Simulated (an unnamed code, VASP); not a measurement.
TiAl: VASP beside the unnamed code

Contents of INCAR:

```
ALGO     = Fast           # electronic algorithm
EDIFF    = 1E-6           # SCF threshold, eV
ENCUT    = 520            # plane-wave cutoff, eV
GGA      = CA             # functional
ISIF     = 2              # what is computed and relaxed
ISMEAR   = 0              # smearing method
LASPH    = True           # aspherical terms in the spheres
LCHARG   = False          # write CHGCAR
LREAL    = False          # projectors in reciprocal space
LWAVE    = False          # write WAVECAR
NBANDS   = 14             # bands
NELM     = 60             # most SCF steps
PREC     = Accurate       # precision mode
SIGMA    = 0.15           # smearing width, eV
```

File KPOINTS:

```
k-points
0
Gamma
  16 16 16
```

Contents of POSCAR:

```
TiAl
1.0
    2.8756508161      0.0000000000      0.0000000000
    0.0000000000      2.8756508161      0.0000000000
    0.0000000000      0.0000000000      3.7978720329
Ti Al
1 1
Direct
    0.0000000000      0.0000000000      0.0000000000
    0.5000000000      0.5000000000      0.5000000000
```

Input for the unnamed code:

```yaml
crystal:
  lattice:
    - [2.8756508161, 0.0, 0.0]
    - [0.0, 2.8756508161, 0.0]
    - [0.0, 0.0, 3.7978720329]
  atoms:
    - { symbol: Ti, position: [0.0, 0.0, 0.0] }
    - { symbol: Al, position: [0.5, 0.5, 0.5] }
basis:
  ecutwfc: 520.0
kpoints:
  mp_grid: { grid: [16, 16, 16] }
hamiltonian:
  xc: lda
  pseudopotentials: { kind: paw, paw: { folder: soft_1 } }
scf:
  occupations: { method: gaussian, width: 0.15 }
output:
  forces: true
  stress: true
  eigenvalues: true
```

Alike in both runs: task single point; functional LDA; k mesh 16 × 16 × 16; occupations gaussian, width 0.15 eV; no spin polarisation.

|  | VASP | unnamed code |
| --- | --- | --- |
| version | VASP 6.6.1 | unnamed code |
| potentials or method | VASP PAW LDA potentials, release 64 (Ti_sv, Al) | scalar-relativistic, plane waves, PAW |
| plane-wave cutoff (eV) | 520 | 520 |
| valence electrons in the cell | 15 | 15 |

```tsv
	VASP	unnamed code	unnamed code less VASP
gap on the k mesh at the Fermi level (eV)	none	none	-
pressure (GPa)	-3.2	-3.3	-0.16
traceless stress, the component that is largest in VASP (GPa)	3.76	3.77	+0.003
```

The unnamed code warns that its potentials were made for another functional, while VASP's fit it. LDA's correlation is that of Perdew and Zunger in VASP and of Perdew and Wang (1992) in the unnamed code. A gap of «none» marks a metal or a gap that the smearing closes.

How long it took:

|  | VASP | unnamed code |
| --- | --- | --- |
| wall time | not given | 3.3 s |
| run on | 1 core | 1 thread |
| processor | Intel Xeon 8259CL | AMD EPYC 9R45 (Zen 5) |
| launch command | `mpirun -np 1 vasp_std > vasp.out` | `dft run input.yaml --threads 1 --pin off --max-ram 2048MiB --backend cpu --events-out ev --progress --plain --runs-dir out` |

Each run was timed once on a shared host, so it is rough. A run may also have computed things that aren't shown. The unnamed code was a development build. These times show the scale of the cost.
